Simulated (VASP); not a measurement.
# Cu5Au: single point with r2SCAN

Cu5Au:

```
Cu Au
1.0
     0.00000    0.00000    4.25074
     3.91858    2.26239    0.00000
    -3.91858    2.26239    0.00000
Cu Au
5 1
Direct
  0.25000 0.34850 0.33333
  0.25000 0.65150 0.98483
  0.25000 0.00000 0.68184
  0.75000 0.33333 0.00000
  0.75000 0.66667 0.66667
  0.75000 0.00000 0.33333
```

| Quantity | Value |
| --- | --- |
| Program | VASP 6.6.1 |
| Task | single point |
| Functional | r2SCAN |
| Potentials or basis | VASP PAW PBE potentials, release 64 (Cu, Au) |
| Cutoff | 520 eV |
| k mesh | 8 × 12 × 12 |
| Occupations | gaussian, width 0.1 eV |
| Spin | no spin polarisation |
| Dipole correction | no |
| Further INCAR settings | ALGO = Normal; EDIFF = 1e-06; NBANDS = 42 |

```yaml
Pressure: 0.5 GPa
Largest_force: 0.005 eV/Å
Band_gap_on_the_k_mesh: zero (bands 33 and 34 overlap by 4.74 eV)
```

Forces on the atoms (eV/Å):
```
Cu  -0.004 -0.002  0.000
Cu   0.000  0.005  0.000
Cu   0.004 -0.002  0.000
Cu   0.000  0.000  0.000
Cu   0.000  0.000  0.000
Au   0.000  0.000  0.000
```

Levels at points of the mesh, in eV from the Fermi level:
| k point | band 29 | band 30 | band 31 | band 32 | band 33 | band 34 | band 35 | band 36 | band 37 | band 38 |
| --- | --- | --- | --- | --- | --- | --- | --- | --- | --- | --- |
| (0.00, 0.00, 0.00) | -1.88 | -1.81 | -1.81 | -1.02 | 2.82 | 2.97 | 2.97 | 3.00 | 4.06 | 4.06 |
| (0.50, 0.00, 0.00) | -1.82 | -1.79 | -1.78 | -1.78 | 3.54 | 4.32 | 4.65 | 4.65 | 5.70 | 5.70 |
| (0.00, 0.50, 0.00) | -1.76 | -1.73 | -1.68 | -1.62 | 0.02 | 1.62 | 3.73 | 4.16 | 4.67 | 5.51 |
| (0.50, 0.50, 0.00) | -1.69 | -1.65 | -1.41 | -1.41 | -1.34 | -1.19 | 0.49 | 0.52 | 5.08 | 5.18 |

Run time: 23 min on 1 thread of Oxide Virtual Turin-like Processor, with other jobs on the host, peak memory 0.34 GiB.

Caveat: the PAW data sets were made with another functional, which shifts forces and pressure a little; spin-orbit coupling is left out, which moves the levels of the heavy elements.
